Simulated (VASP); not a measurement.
# Na (I-43d) in VASP: single point with PBEsol

Aim: the single point of Na with PBEsol.

Everything below comes from runs of VASP 6.6.1. Logs are shortened: lines on timing, memory, paths and dates and some standing lists are left out, and cuts for length are marked.

## Step 1: The cell of the first run

The typed cell holds 8 atoms: a = 7.226 Å, b = 7.226 Å, c = 7.226 Å, α = 109.47°, β = 109.47°, γ = 109.47°.

## Step 2: Single point, PBEsol

INCAR reads:

```
ALGO = Normal
EDIFF = 1E-6
ENCUT = 520
GGA = PS
ISIF = 2
ISMEAR = 0
LASPH = True
LCHARG = False
LREAL = False
LWAVE = False
NBANDS = 38
NELM = 100
PREC = Accurate
SIGMA = 0.1
```

KPOINTS reads:

```
k-points
0
Gamma
  6 6 6
```

POSCAR reads:

```
Na
1.0
   -4.1719648948      4.1719648948      4.1719648948
    4.1719648948     -4.1719648948      4.1719648948
    4.1719648948      4.1719648948     -4.1719648948
Na
8
Direct
    0.5000000000      0.0000000000      0.4999511329
    0.4999511329      0.5000000000      0.0000000000
    0.0000000000      0.9999511329      0.5000000000
    0.9999511329      0.5000000000      0.0000000000
    0.0000000000      0.4999511329      0.5000000000
    0.5000000000      0.0000000000      0.9999511329
    0.5000488671      0.5000488671      0.5000488671
    0.0000488671      0.0000488671      0.0000488671
```

Potentials or basis: VASP PAW PBE potentials, release 64 (Na_pv).

Command:

```sh
$ cat potpaw_PBE.64/Na_pv/POTCAR > POTCAR
$ mpirun -np 1 vasp_std > vasp.out
```

OUTCAR:

```text
EDIFF = 1E-6
   ENCUT = 520
   GGA = PS
   ISIF = 2
   ISMEAR = 0
   LASPH = True
   LREAL = False
   NELM = 100
   PREC = Accurate

 ion  position               nearest neighbor table
   1  0.500  0.000  0.500-
   2  0.500  0.500  0.000-
   3  0.000  1.000  0.500-
   4  1.000  0.500  0.000-
   5  0.000  0.500  0.500-
   6  0.500  0.000  1.000-
   7  0.500  0.500  0.500-
   8  0.000  0.000  0.000-

  LATTYP: Found a body centered cubic cell.
 ALAT       =     8.3439297896

  Lattice vectors:

 A1 = (  -4.1719648948,   4.1719648948,   4.1719648948)
 A2 = (   4.1719648948,  -4.1719648948,   4.1719648948)
 A3 = (   4.1719648948,   4.1719648948,  -4.1719648948)

Analysis of symmetry for initial positions (statically):
=====================================================================
 Subroutine PRICEL returns:
 Original cell was already a primitive cell.

 Routine SETGRP: Setting up the symmetry group for a
 body centered cubic supercell.

 Subroutine GETGRP returns: Found 24 space group operations
 (whereof  3 operations were pure point group operations)
 out of a pool of 48 trial point group operations.

The static configuration has the point symmetry C_3 .
 The point group associated with its full space group is T_d .

Analysis of symmetry for dynamics (positions and initial velocities):
=====================================================================
 Subroutine PRICEL returns:
 Original cell was already a primitive cell.

 Routine SETGRP: Setting up the symmetry group for a
 body centered cubic supercell.

 Subroutine GETGRP returns: Found 24 space group operations
 (whereof  3 operations were pure point group operations)
 out of a pool of 48 trial point group operations.

The dynamic configuration has the point symmetry C_3 .
 The point group associated with its full space group is T_d .

 Subroutine INISYM returns: Found 24 space group operations
 (whereof  3 operations are pure point group operations),
 and found     1 'primitive' translations

----------------------------------------------------------------------------------------

                                     Primitive cell

  volume of cell :     290.4571

  direct lattice vectors                    reciprocal lattice vectors
    -4.171964895  4.171964895  4.171964895     0.000000000  0.119847605  0.119847605
     4.171964895 -4.171964895  4.171964895     0.119847605  0.000000000  0.119847605
     4.171964895  4.171964895 -4.171964895     0.119847605  0.119847605  0.000000000

  length of vectors
     7.226055165  7.226055165  7.226055165     0.169490108  0.169490108  0.169490108

  position of ions in fractional coordinates (direct lattice)
     0.500000000  0.000000000  0.499951133
     0.499951133  0.500000000  0.000000000
     0.000000000  0.999951133  0.500000000
     0.999951133  0.500000000  0.000000000
     0.000000000  0.499951133  0.500000000
     0.500000000  0.000000000  0.999951133
     0.500048867  0.500048867  0.500048867
     0.000048867  0.000048867  0.000048867

  ion indices of the primitive-cell ions
   primitive index   ion index
                 1           1
                 2           2
                 3           3
                 4           4
                 5           5
                 6           6
                 7           7
                 8           8

----------------------------------------------------------------------------------------

 KPOINTS: k-points

Automatic generation of k-mesh.
 Grid dimensions read from file:
 generate k-points for:    6    6    6

 Generating k-lattice:

  Cartesian coordinates                     Fractional coordinates (reciprocal lattice)
     0.000000000  0.019974601  0.019974601     0.166666667  0.000000000  0.000000000
     0.019974601  0.000000000  0.019974601     0.000000000  0.166666667  0.000000000
     0.019974601  0.019974601  0.000000000     0.000000000  0.000000000  0.166666667

  Length of vectors
     0.028248351  0.028248351  0.028248351

  Shift w.r.t. Gamma in fractional coordinates (k-lattice)
     0.000000000  0.000000000  0.000000000

 Subroutine IBZKPT returns following result:
 ===========================================

 Found     16 irreducible k-points:

 Following reciprocal coordinates:
            Coordinates               Weight
  0.000000  0.000000  0.000000      1.000000
  0.166667  0.000000  0.000000     12.000000
  0.333333  0.000000  0.000000     12.000000
  0.500000  0.000000  0.000000      6.000000
  0.166667  0.166667  0.000000     24.000000
  0.333333  0.166667 -0.000000     48.000000
[... 8 lines left out ...]
  0.500000  0.500000  0.333333     12.000000
  0.500000  0.500000  0.500000      1.000000
   k-points           NKPTS =     16   k-points in BZ     NKDIM =     16   number of bands    NBANDS=     38
   number of dos      NEDOS =    301   number of ions     NIONS =      8
   total plane-waves  NPLWV = 157464
   dimension x,y,z NGX =    54 NGY =   54 NGZ =   54
   dimension x,y,z NGXF=   108 NGYF=  108 NGZF=  108
   ions per type =               8
   NGX,Y,Z   is equivalent  to a cutoff of  12.42, 12.42, 12.42 a.u.
   NGXF,Y,Z  is equivalent  to a cutoff of  24.85, 24.85, 24.85 a.u.
 SYSTEM =  unknown system
   PREC   = accura    normal or accurate (medium, high low for compatibility)
   ISTART =      0    job   : 0-new  1-cont  2-samecut
   ICHARG =      2    charge: 1-file 2-atom 10-const
   ISPIN  =      1    spin polarized calculation?
   LNONCOLLINEAR =      F non collinear calculations
   LSORBIT =      F    spin-orbit coupling
   LASPH  =      T    aspherical Exc in radial PAW
   ENCUT  =  520.0 eV  38.22 Ry    6.18 a.u.  13.44 13.44 13.44*2*pi/ulx,y,z
   NELM   =    100;   NELMIN=  2; NELMDL= -5     # of ELM steps
   EDIFF  = 0.1E-05   stopping-criterion for ELM
   LREAL  =      F    real-space projection
   EDIFFG = 0.1E-04   stopping-criterion for IOM
   NSW    =      0    number of steps for IOM
   IBRION =     -1    ionic relax: 0-MD 1-quasi-New 2-CG
   NFREE  =      0    steps in history (QN), initial steepest desc. (CG)
   ISIF   =      2    stress and relaxation
   ISYM   =      2    0-nonsym 1-usesym 2-fastsym
   POTIM  = 0.5000    time-step for ionic-motion
   TEBEG  =    0.0;   TEEND  =   0.0 temperature during run
   PSTRESS=    0.0 pullay stress
   NELECT =      56.0000    total number of electrons
   NUPDOWN=      -1.0000    fix difference up-down
   EMIN   =  10.00;   EMAX   =-10.00  energy-range for DOS
   EFERMI =   0.00;   METHOD = LEGACY
   ISMEAR =     0;   SIGMA  =   0.10  broadening in eV -4-tet -1-fermi 0-gaus
   EFERMI_NEDOS =   21; number of points for ismear=-14 and -15
   IALGO  =     38    algorithm
   IMIX   =      4    mixing-type and parameters
     AMIX     =   0.40;   BMIX     =  1.00
     AMIX_MAG =   1.60;   BMIX_MAG =  1.00
  volume/ion in A,a.u.               =      36.31       245.01
  Fermi-wavevector in a.u.,A,eV,Ry     =   0.945751  1.787210 12.169665  0.894445
  Thomas-Fermi vector in A             =   2.073683
   LORBIT       =      0    0 simple, 1 ext, 2 COOP (PROOUT), +10 PAW based schemes
   GGA     = PS    functional components
   LHFCALC =     F    Hartree Fock is set to
   AEXX    =    0.0000 exact exchange contribution
   IVDW    =     0    specifies the selected vdW correction
   LEPSILON=     F    determine dielectric tensor
   LRPA    =     F    only Hartree local field effects (RPA)
 non-spin polarized calculation
 Gauss-broadening in eV      SIGMA  =   0.10
  energy-cutoff  :      520.00
  volume of cell :      290.46
 maximum number of plane-waves:      7867
 NGX is ok and might be reduce to    54

 number of electron      55.9999954 magnetization

 Free energy of the ion-electron system (eV)
  ---------------------------------------------------
  ext. energy  EPLUGINS =         0.00000000
  ---------------------------------------------------
  free energy    TOTEN  =       -11.18756826 eV

  energy without entropy =      -11.15798705  energy(sigma->0) =      -11.17277765

 E-fermi :   0.3262     XC(G=0):  -6.5562

 val. band max:        0.2912772416   @ k =  -0.3333   0.5000   0.1667
 cond. band min:       0.4040056804   @ k =   0.3333   0.0000   0.0000
 fundamental gap:      0.1127284388
 Fermi energy:         0.3262152025

 k-point     1 :       0.0000    0.0000    0.0000
  band No.  band energies     occupation
      1     -24.4426      2.00000
      2     -24.4426      2.00000
      3     -24.4426      2.00000
      4     -24.4426      2.00000
      5     -24.4426      2.00000
      6     -24.4426      2.00000
[... 30 lines left out ...]
     37       1.6140      0.00000
     38       4.9137      0.00000

 k-point     2 :       0.1667    0.0000    0.0000
  band No.  band energies     occupation
      1     -24.4419      2.00000
      2     -24.4412      2.00000
      3     -24.4412      2.00000
      4     -24.4412      2.00000
      5     -24.4412      2.00000
      6     -24.4401      2.00000
[... 30 lines left out ...]
     37       2.8842      0.00000
     38       3.8731      0.00000

 k-point     3 :       0.3333    0.0000    0.0000
  band No.  band energies     occupation
      1     -24.4400      2.00000
      2     -24.4377      2.00000
      3     -24.4377      2.00000
      4     -24.4377      2.00000
      5     -24.4377      2.00000
      6     -24.4346      2.00000
[... 30 lines left out ...]
     37       3.2048      0.00000
[... 453 lines left out ...]
 k-point    15 :       0.5000    0.5000    0.3333
  band No.  band energies     occupation
      1     -24.4297      2.00000
      2     -24.4297      2.00000
      3     -24.4294      2.00000
      4     -24.4294      2.00000
      5     -24.4283      2.00000
      6     -24.4282      2.00000
[... 30 lines left out ...]
     37       5.4656      0.00000
     38       5.4742      0.00000

 k-point    16 :       0.5000    0.5000    0.5000
  band No.  band energies     occupation
      1     -24.4238      2.00000
      2     -24.4238      2.00000
      3     -24.4238      2.00000
      4     -24.4238      2.00000
      5     -24.4238      2.00000
      6     -24.4238      2.00000
[... 30 lines left out ...]
     37       4.8652      0.00000
     38       4.8652      0.00000

------------------------ aborting loop because EDIFF is reached ----------------------------------------

  FORCE on cell =-STRESS in cart. coord.  units (eV):
  Direction    XX          YY          ZZ          XY          YZ          ZX
  --------------------------------------------------------------------------------------
  -------------------------------------------------------------------------------------
  Total        0.0081419      0.0081419      0.0081419      0.0000000      0.0000000     -0.0000000
  in kB        0.0449113      0.0449113      0.0449113      0.0000000      0.0000000     -0.0000000
  external PRESSURE =       0.0449113 kB  Pullay stress =       0.0000000 kB

 VOLUME and BASIS-vectors are now :
 -----------------------------------------------------------------------------
  energy-cutoff  :      520.00
  volume of cell :      290.46
      direct lattice vectors                 reciprocal lattice vectors
    -4.171964895  4.171964895  4.171964895     0.000000000  0.119847605  0.119847605
     4.171964895 -4.171964895  4.171964895     0.119847605  0.000000000  0.119847605
     4.171964895  4.171964895 -4.171964895     0.119847605  0.119847605  0.000000000

 POSITION                                       TOTAL-FORCE (eV/Angst)
 -----------------------------------------------------------------------------------
     -0.00020      4.17176      0.00020         0.000001      0.000001     -0.000001
      0.00020     -0.00020      4.17176        -0.000001      0.000001      0.000001
      6.25774     -2.08578      2.08578         0.000001     -0.000001      0.000001
     -2.08578      2.08578      6.25774        -0.000001      0.000001      0.000001
      4.17176      0.00020     -0.00020         0.000001     -0.000001      0.000001
      2.08578      6.25774     -2.08578         0.000001      0.000001     -0.000001
      2.08619      2.08619      2.08619        -0.000001     -0.000001     -0.000001
      0.00020      0.00020      0.00020        -0.000001     -0.000001     -0.000001
 -----------------------------------------------------------------------------------
    total drift:                               -0.000000     -0.000000     -0.000000

  FREE ENERGIE OF THE ION-ELECTRON SYSTEM (eV)
  ---------------------------------------------------
  free  energy   TOTEN  =       -11.1875682581 eV

  energy  without entropy=      -11.1579870501  energy(sigma->0) =      -11.17277765
```

Run time: 73 s. Hardware: 1 thread of Intel Xeon 6975P-C (Granite Rapids), shared host; peak memory 0.44 GiB.

Results:

```
Free energy            : -11.1876 eV
Pressure               : 0.0 GPa
Band gap on the k mesh : zero (bands 28 and 29 overlap by 1.89 eV)
```

Caveat: the PAW data sets were made with another functional, which shifts forces and pressure a little.

The gap in the log of VASP goes by the Fermi energy; the results here count the filled bands.